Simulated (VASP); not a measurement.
Wanted: the native input for a VASP 6.6.1 run.

| Property | Result |
| --- | --- |
| Task | single point |
| Functional | PBE |
| Potentials or basis | VASP PAW PBE potentials, release 64 (O, Sr_sv, Se) |
| Cutoff | 600 eV |
| k mesh | 4 × 4 × 4 |
| Occupations | methfessel-paxton, width 0.05 eV |
| Spin | no spin polarisation |
| Dipole correction | no |
| Further INCAR settings | ALGO = Normal; EDIFF = 1e-06; NBANDS = 24 |

The structure of Sr2SeO lies in POSCAR:

```
Sr2SeO
1.0
    4.1315931181      0.0000000000      0.0000000000
    0.0000000000      4.1315931181      0.0000000000
    0.0000000000      0.0000000000      5.8507434921
O Sr Se
1 2 1
Direct
    0.0000000000      0.0000000000      0.0000000000
    0.0000000000      0.0000000000      0.5000000000
    0.5000000000      0.5000000000      0.0000000000
    0.5000000000      0.5000000000      0.5000000000
```

These files were run (other wordings do the same):

INCAR

```
SYSTEM = Sr2SeO
PREC = Accurate ; ENCUT = 600
EDIFF = 1E-6 ; ISMEAR = 1
SIGMA = 0.05 ; LREAL = .FALSE.
LASPH = .TRUE. ; NELM = 120
ALGO = Normal ; ISIF = 2
LWAVE = .FALSE. ; LCHARG = .TRUE.
GGA = PE ; LELF = .TRUE.
LVHAR = .TRUE. ; NBANDS = 24
GGA_COMPAT = .FALSE.
```

KPOINTS

```
Automatic mesh
0
G
  4 4 4
  0 0 0
```

Potentials or basis: VASP PAW PBE potentials, release 64 (O, Sr_sv, Se).

Command:

```bash
$ cat potpaw_PBE.64/O/POTCAR potpaw_PBE.64/Sr_sv/POTCAR potpaw_PBE.64/Se/POTCAR > POTCAR
$ mpirun -np 1 vasp_std > vasp.out
```

It gave:

The pressure is 1.0 GPa. The band gap on the k mesh is 1.97 eV.

Wall time 53 s on 1 thread of Intel Xeon 8481C (shared host), peak memory 0.27 GiB.
